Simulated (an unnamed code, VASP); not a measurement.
SnSb2 in VASP and in the unnamed code

File POSCAR:

```
SnSb2
1.0
    5.6879501444      0.0000000000      0.0000000000
    0.0000000000      5.6879501444      0.0000000000
    0.0000000000      0.0000000000      5.6879501444
Sn Sb
2 4
Direct
    0.0000000000      0.0000000000      0.0000000000
    0.5000000000      0.5000000000      0.5000000000
    0.2500000000      0.2500000000      0.2500000000
    0.2500000000      0.7500000000      0.7500000000
    0.7500000000      0.7500000000      0.2500000000
    0.7500000000      0.2500000000      0.7500000000
```

Contents of INCAR.step1:

```
PREC = Accurate
ENCUT = 520
ISMEAR = 0
SIGMA = 0.1
LREAL = False
LASPH = True
NELM = 80
NBANDS = 33
GGA = PE
ALGO = Normal
EDIFF = 1E-4
LWAVE = True
LCHARG = False
```

The input INCAR.step2:

```
PREC = Accurate
ENCUT = 520
EDIFF = 1E-6
ISMEAR = 0
SIGMA = 0.1
LREAL = False
LASPH = True
NELM = 80
ALGO = Normal
ISIF = 2
LWAVE = False
LCHARG = True
METAGGA = R2SCAN
LMIXTAU = True
LELF = True
LVHAR = True
NBANDS = 33
ISTART = 1
```

The input KPOINTS:

```
regular mesh
0
Gamma
  4 4 4
```

Input for the unnamed code:

```yaml
crystal:
  lattice:
    - [5.6879501444, 0.0, 0.0]
    - [0.0, 5.6879501444, 0.0]
    - [0.0, 0.0, 5.6879501444]
  atoms:
    - { symbol: Sn, position: [0.0, 0.0, 0.0] }
    - { symbol: Sn, position: [0.5, 0.5, 0.5] }
    - { symbol: Sb, position: [0.25, 0.25, 0.25] }
    - { symbol: Sb, position: [0.25, 0.75, 0.75] }
    - { symbol: Sb, position: [0.75, 0.75, 0.25] }
    - { symbol: Sb, position: [0.75, 0.25, 0.75] }
basis:
  ecutwfc: 500
kpoints:
  mp_grid: { grid: [4, 4, 4] }
hamiltonian:
  xc: r2scan
scf:
  occupations: { method: gaussian, width: 0.1 }
  lower_state_search: "off"
output:
  forces: true
  stress: true
  eigenvalues: true
```

Alike in both runs: task single point; functional r2SCAN; k mesh 4 × 4 × 4; occupations gaussian, width 0.1 eV; no spin polarisation.

```csv
,VASP,unnamed code
version,VASP 6.6.1,unnamed code
potentials or method,"VASP PAW PBE potentials, release 64 (Sn_d, Sb)","scalar-relativistic, plane waves, PAW"
plane-wave cutoff (eV),520,500
valence electrons in the cell,48,88
```

|  | VASP | unnamed code | unnamed code less VASP |
| --- | --- | --- | --- |
| gap on the k mesh at the Fermi level (eV) | none | none | - |
| pressure (GPa) | 21.6 | 21.6 | -0.04 |

VASP's potentials were made for PBE, not for r2SCAN. A gap of «none» marks a metal or a gap that the smearing closes. VASP's potentials hold 48 valence electrons a cell and the unnamed code's 88, so a difference there can come from the potentials and not from the codes.

Spin-orbit coupling is off throughout.

How long it took:

|  | VASP | unnamed code |
| --- | --- | --- |
| wall time | not given | 19 s |
| run on | 1 core | 1 thread |
| processor | Intel Xeon 6975P-C (Granite Rapids) | Arm Neoverse V1 |
| launch command | `mpirun -np 1 vasp_std > vasp.out` | `dft run input.yaml --threads 1 --pin off --max-ram 2560MiB --backend cpu --events-out ev --progress --plain --runs-dir out` |

Each run was timed once on a host shared with other jobs, which can slow it. A run may also have computed things that aren't shown. The unnamed code was a development build.
